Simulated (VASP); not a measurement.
# Te2Mo in VASP: a series of runs

Te2Mo is run at these levels: PBE+D3(BJ); tasks: single point.

Program: VASP 6.6.1. These are calculated values, not measurements. Logs are shortened: lines on timing, memory, paths and dates and some standing lists are left out, and cuts for length are marked.

**1. The cell of the first run**

The cell holds a slab with vacuum, 9 atoms: a = 3.562 Å, b = 3.562 Å, c = 31.563 Å, α = 90.00°, β = 90.00°, γ = 120.00°.

**2. Single point, PBE+D3(BJ)**

Input file INCAR:

```
PREC = Accurate
ENCUT = 500
EDIFF = 1E-6
ISMEAR = 0
SIGMA = 0.1
LREAL = False
LASPH = True
NELM = 120
ALGO = Normal
ISIF = 2
LWAVE = False
LCHARG = False
GGA = PE
IVDW = 12
NBANDS = 49
GGA_COMPAT = False
```

Input file KPOINTS:

```
regular mesh
0
Gamma
  6 6 1
```

Input file POSCAR:

```
Te2Mo
1.0
    3.5624185400      0.0000000000      0.0000000000
   -1.7812092700      3.0851449600      0.0000000000
    0.0000000000      0.0000000000     31.5632657400
Te Mo
6 3
Direct
    0.0000000000      0.0000000000      0.9432379200
    0.3333333300      0.6666666700      0.7110137800
    0.3333333300      0.6666666700      0.1755957500
    0.3333333300      0.6666666700      0.8244042500
    0.3333333300      0.6666666700      0.2889862200
    0.0000000000      0.0000000000      0.0567620800
    0.0000000000      0.0000000000      0.7676939900
    0.0000000000      0.0000000000      0.2323060100
    0.3333333300      0.6666666700      0.0000000000
```

Potentials or basis: VASP PAW PBE potentials, release 64 (Te, Mo_sv).

The run is started by

```sh
$ cat potpaw_PBE.64/Te/POTCAR potpaw_PBE.64/Mo_sv/POTCAR > POTCAR
$ mpirun -np 1 vasp_std > vasp.out
```

OUTCAR:

```text
PREC = Accurate
   ENCUT = 500
   EDIFF = 1E-6
   ISMEAR = 0
   LREAL = False
   LASPH = True
   NELM = 120
   ISIF = 2
   GGA = PE
   IVDW = 12
 IVDW          = 12

 ion  position               nearest neighbor table
   1  0.000  0.000  0.943-   9 2.73   9 2.73   9 2.73   6 3.58
   2  0.333  0.667  0.711-   7 2.73   7 2.73   7 2.73   4 3.58
   3  0.333  0.667  0.176-   8 2.73   8 2.73   8 2.73   5 3.58
   4  0.333  0.667  0.824-   7 2.73   7 2.73   7 2.73   2 3.58
   5  0.333  0.667  0.289-   8 2.73   8 2.73   8 2.73   3 3.58
   6  0.000  0.000  0.057-   9 2.73   9 2.73   9 2.73   1 3.58
   7  0.000  0.000  0.768-   2 2.73   2 2.73   2 2.73   4 2.73   4 2.73   4 2.73
   8  0.000  0.000  0.232-   5 2.73   5 2.73   5 2.73   3 2.73   3 2.73   3 2.73
   9  0.333  0.667  0.000-   1 2.73   6 2.73   1 2.73   6 2.73   1 2.73   6 2.73

  LATTYP: Found a hexagonal cell.
 ALAT       =     3.5624185400
 C/A-ratio  =     8.8600666613

  Lattice vectors:

 A1 = (   3.5624185400,   0.0000000000,   0.0000000000)
 A2 = (  -1.7812092700,   3.0851449600,   0.0000000000)
 A3 = (   0.0000000000,   0.0000000000,  31.5632657400)

Analysis of symmetry for initial positions (statically):
=====================================================================
 Subroutine PRICEL returns:
 Original cell was already a primitive cell.

 Routine SETGRP: Setting up the symmetry group for a
 hexagonal supercell.

 Subroutine GETGRP returns: Found 12 space group operations
 (whereof 12 operations were pure point group operations)
 out of a pool of 24 trial point group operations.

The static configuration has the point symmetry D_3h.

Analysis of symmetry for dynamics (positions and initial velocities):
=====================================================================
 Subroutine PRICEL returns:
 Original cell was already a primitive cell.

 Routine SETGRP: Setting up the symmetry group for a
 hexagonal supercell.

 Subroutine GETGRP returns: Found 12 space group operations
 (whereof 12 operations were pure point group operations)
 out of a pool of 24 trial point group operations.

The dynamic configuration has the point symmetry D_3h.

 Subroutine INISYM returns: Found 12 space group operations
 (whereof 12 operations are pure point group operations),
 and found     1 'primitive' translations

----------------------------------------------------------------------------------------

                                     Primitive cell

  volume of cell :     346.8985

  direct lattice vectors                    reciprocal lattice vectors
     3.562418540  0.000000000  0.000000000     0.280708173  0.162066939  0.000000000
    -1.781209270  3.085144960  0.000000000     0.000000000  0.324133878  0.000000000
     0.000000000  0.000000000 31.563265740     0.000000000  0.000000000  0.031682400

  length of vectors
     3.562418540  3.562418545 31.563265740     0.324133878  0.324133878  0.031682400

  position of ions in fractional coordinates (direct lattice)
     0.000000000  0.000000000  0.943237920
     0.333333330  0.666666670  0.711013780
     0.333333330  0.666666670  0.175595750
     0.333333330  0.666666670  0.824404250
     0.333333330  0.666666670  0.288986220
     0.000000000  0.000000000  0.056762080
     0.000000000  0.000000000  0.767693990
     0.000000000  0.000000000  0.232306010
     0.333333330  0.666666670  0.000000000

  ion indices of the primitive-cell ions
   primitive index   ion index
                 1           1
                 2           2
                 3           3
                 4           4
                 5           5
                 6           6
                 7           7
                 8           8
                 9           9

----------------------------------------------------------------------------------------

 KPOINTS: regular mesh

Automatic generation of k-mesh.
 Grid dimensions read from file:
 generate k-points for:    6    6    1

 Generating k-lattice:

  Cartesian coordinates                     Fractional coordinates (reciprocal lattice)
     0.046784696  0.027011156  0.000000000     0.166666667  0.000000000  0.000000000
     0.000000000  0.054022313  0.000000000     0.000000000  0.166666667  0.000000000
     0.000000000  0.000000000  0.031682400     0.000000000  0.000000000  1.000000000

  Length of vectors
     0.054022313  0.054022313  0.031682400

  Shift w.r.t. Gamma in fractional coordinates (k-lattice)
     0.000000000  0.000000000  0.000000000

 Subroutine IBZKPT returns following result:
 ===========================================

 Found      7 irreducible k-points:

 Following reciprocal coordinates:
            Coordinates               Weight
  0.000000  0.000000  0.000000      1.000000
  0.166667  0.000000  0.000000      6.000000
  0.333333  0.000000  0.000000      6.000000
  0.500000  0.000000  0.000000      3.000000
  0.166667  0.166667  0.000000      6.000000
  0.333333  0.166667  0.000000     12.000000
  0.333333  0.333333  0.000000      2.000000
   k-points           NKPTS =      7   k-points in BZ     NKDIM =      7   number of bands    NBANDS=     49
   number of dos      NEDOS =    301   number of ions     NIONS =      9
   total plane-waves  NPLWV = 188160
   dimension x,y,z NGX =    28 NGY =   28 NGZ =  240
   dimension x,y,z NGXF=    56 NGYF=   56 NGZF=  480
   ions per type =               6   3
   NGX,Y,Z   is equivalent  to a cutoff of  13.07, 13.07, 12.64 a.u.
   NGXF,Y,Z  is equivalent  to a cutoff of  26.13, 26.13, 25.28 a.u.
 SYSTEM =  unknown system
   PREC   = accura    normal or accurate (medium, high low for compatibility)
   ISTART =      0    job   : 0-new  1-cont  2-samecut
   ICHARG =      2    charge: 1-file 2-atom 10-const
   ISPIN  =      1    spin polarized calculation?
   LNONCOLLINEAR =      F non collinear calculations
   LSORBIT =      F    spin-orbit coupling
   LASPH  =      T    aspherical Exc in radial PAW
   ENCUT  =  500.0 eV  36.75 Ry    6.06 a.u.   6.50  6.50 57.55*2*pi/ulx,y,z
   NELM   =    120;   NELMIN=  2; NELMDL= -5     # of ELM steps
   EDIFF  = 0.1E-05   stopping-criterion for ELM
   LREAL  =      F    real-space projection
   EDIFFG = 0.1E-04   stopping-criterion for IOM
   NSW    =      0    number of steps for IOM
   IBRION =     -1    ionic relax: 0-MD 1-quasi-New 2-CG
   NFREE  =      0    steps in history (QN), initial steepest desc. (CG)
   ISIF   =      2    stress and relaxation
   ISYM   =      2    0-nonsym 1-usesym 2-fastsym
   POTIM  = 0.5000    time-step for ionic-motion
   TEBEG  =    0.0;   TEEND  =   0.0 temperature during run
   PSTRESS=    0.0 pullay stress
   NELECT =      78.0000    total number of electrons
   NUPDOWN=      -1.0000    fix difference up-down
   EMIN   =  10.00;   EMAX   =-10.00  energy-range for DOS
   EFERMI =   0.00;   METHOD = LEGACY
   ISMEAR =     0;   SIGMA  =   0.10  broadening in eV -4-tet -1-fermi 0-gaus
   EFERMI_NEDOS =   21; number of points for ismear=-14 and -15
   IALGO  =     38    algorithm
   IMIX   =      4    mixing-type and parameters
     AMIX     =   0.40;   BMIX     =  1.00
     AMIX_MAG =   1.60;   BMIX_MAG =  1.00
  volume/ion in A,a.u.               =      38.54       260.11
  Fermi-wavevector in a.u.,A,eV,Ry     =   0.995495  1.881212 13.483501  0.991009
  Thomas-Fermi vector in A             =   2.127518
   LORBIT       =      0    0 simple, 1 ext, 2 COOP (PROOUT), +10 PAW based schemes
   GGA     = PE    functional components
   LHFCALC =     F    Hartree Fock is set to
   AEXX    =    0.0000 exact exchange contribution
   IVDW    =    12    specifies the selected vdW correction
   LEPSILON=     F    determine dielectric tensor
   LRPA    =     F    only Hartree local field effects (RPA)
 non-spin polarized calculation
 Gauss-broadening in eV      SIGMA  =   0.10
  energy-cutoff  :      500.00
  volume of cell :      346.90
 maximum number of plane-waves:      8923
 NGX is ok and might be reduce to    28

 number of electron      77.9999999 magnetization

 Free energy of the ion-electron system (eV)
  ---------------------------------------------------
  ext. energy  EPLUGINS =         0.00000000
  ---------------------------------------------------
  free energy    TOTEN  =       -54.07742966 eV

  energy without entropy =      -54.07742966  energy(sigma->0) =      -54.07742966

 E-fermi :   3.9296     XC(G=0):  -7.2740

 val. band max:        3.4652614202   @ k =   0.3333   0.3333   0.0000
 cond. band min:       4.4649070803   @ k =   0.3333   0.3333   0.0000
 fundamental gap:      0.9996456601
 Fermi energy:         3.9295677934

 k-point     1 :       0.0000    0.0000    0.0000
  band No.  band energies     occupation
      1     -57.2436      2.00000
      2     -57.2436      2.00000
      3     -57.2435      2.00000
      4     -31.3893      2.00000
      5     -31.3893      2.00000
      6     -31.3892      2.00000
[... 41 lines left out ...]
     48       6.7748      0.00000
     49       6.8107      0.00000

 k-point     2 :       0.1667    0.0000    0.0000
  band No.  band energies     occupation
      1     -57.2416      2.00000
      2     -57.2415      2.00000
      3     -57.2415      2.00000
      4     -31.3830      2.00000
      5     -31.3830      2.00000
      6     -31.3829      2.00000
[... 41 lines left out ...]
     48       6.1496      0.00000
     49       6.7195      0.00000

 k-point     3 :       0.3333    0.0000    0.0000
  band No.  band energies     occupation
      1     -57.2375      2.00000
      2     -57.2374      2.00000
      3     -57.2374      2.00000
      4     -31.3795      2.00000
      5     -31.3795      2.00000
      6     -31.3788      2.00000
[... 41 lines left out ...]
     48       6.5330      0.00000
     49       6.9763      0.00000

 k-point     4 :       0.5000    0.0000    0.0000
  band No.  band energies     occupation
      1     -57.2354      2.00000
      2     -57.2353      2.00000
      3     -57.2353      2.00000
      4     -31.4076      2.00000
      5     -31.4076      2.00000
      6     -31.4069      2.00000
[... 41 lines left out ...]
     48       6.9879      0.00000
     49       7.0642      0.00000

 k-point     5 :       0.1667    0.1667    0.0000
  band No.  band energies     occupation
      1     -57.2385      2.00000
      2     -57.2384      2.00000
      3     -57.2384      2.00000
      4     -31.3735      2.00000
      5     -31.3735      2.00000
      6     -31.3734      2.00000
[... 41 lines left out ...]
     48       5.7206      0.00000
     49       6.7528      0.00000

 k-point     6 :       0.3333    0.1667    0.0000
  band No.  band energies     occupation
      1     -57.2354      2.00000
      2     -57.2353      2.00000
      3     -57.2353      2.00000
      4     -31.3935      2.00000
      5     -31.3935      2.00000
      6     -31.3927      2.00000
[... 41 lines left out ...]
     48       6.0429      0.00000
     49       6.7343      0.00000

 k-point     7 :       0.3333    0.3333    0.0000
  band No.  band energies     occupation
      1     -57.2344      2.00000
      2     -57.2343      2.00000
      3     -57.2343      2.00000
      4     -31.3809      2.00000
      5     -31.3809      2.00000
      6     -31.3801      2.00000
[... 41 lines left out ...]
     48       5.9310      0.00000
     49       7.2992      0.00000

------------------------ aborting loop because EDIFF is reached ----------------------------------------

 Edisp (eV)   -4.16125

 E8    (eV) :    -1.9538

  FORCE on cell =-STRESS in cart. coord.  units (eV):
  Direction    XX          YY          ZZ          XY          YZ          ZX
  --------------------------------------------------------------------------------------
  -------------------------------------------------------------------------------------
  Total      -3.67850    -3.67850    -0.73513     0.00000     0.00000     0.00000
  in kB     -16.98945   -16.98945    -3.39525     0.00000     0.00000     0.00000
  external pressure =      -12.46 kB  Pullay stress =        0.00 kB

 VOLUME and BASIS-vectors are now :
 -----------------------------------------------------------------------------
  energy-cutoff  :      500.00
  volume of cell :      346.90
      direct lattice vectors                 reciprocal lattice vectors
     3.562418540  0.000000000  0.000000000     0.280708173  0.162066939  0.000000000
    -1.781209270  3.085144960  0.000000000     0.000000000  0.324133878  0.000000000
     0.000000000  0.000000000 31.563265740     0.000000000  0.000000000  0.031682400

 POSITION                                       TOTAL-FORCE (eV/Angst)
 -----------------------------------------------------------------------------------
      0.00000      0.00000     29.77167        -0.000000     -0.000000     -0.181364
     -0.00000      2.05676     22.44192         0.000000     -0.000000     -0.087877
     -0.00000      2.05676      5.54238         0.000000     -0.000000     -0.222468
     -0.00000      2.05676     26.02089         0.000000     -0.000000      0.222468
     -0.00000      2.05676      9.12135         0.000000     -0.000000      0.087877
      0.00000      0.00000      1.79160        -0.000000     -0.000000      0.181364
      0.00000      0.00000     24.23093         0.000000     -0.000000      0.029954
      0.00000      0.00000      7.33234        -0.000000     -0.000000     -0.029954
     -0.00000      2.05676      0.00000         0.000000      0.000000      0.000000
 -----------------------------------------------------------------------------------
    total drift:                                0.000054     -0.000031     -0.000000

  FREE ENERGIE OF THE ION-ELECTRON SYSTEM (eV)
  ---------------------------------------------------
  free  energy   TOTEN  =       -58.2386798954 eV

  energy  without entropy=      -58.2386798954  energy(sigma->0) =      -58.23867990
```

Run time: 8.3 min. Hardware: 1 thread of Intel Xeon 8259CL, shared host; peak memory 0.48 GiB.

Results:

| Quantity | Value |
| --- | --- |
| Free energy | -58.2387 eV |
| Largest force | 0.222 eV/Å |
| Band gap on the k mesh | 1.00 eV |
| Dispersion energy per atom | -0.462 eV |

Forces in eV/Å, atoms in the order of the input:
```
Te   0.000  0.000 -0.181
Te   0.000  0.000 -0.088
Te   0.000  0.000 -0.222
Te   0.000  0.000  0.222
Te   0.000  0.000  0.088
Te   0.000  0.000  0.181
Mo   0.000  0.000  0.030
Mo   0.000  0.000 -0.030
Mo   0.000  0.000  0.000
```

Caveat: there is no dipole correction, which matters where the two faces differ; spin-orbit coupling is left out, which moves the levels of the heavy elements.

[end of part 1 of 2]
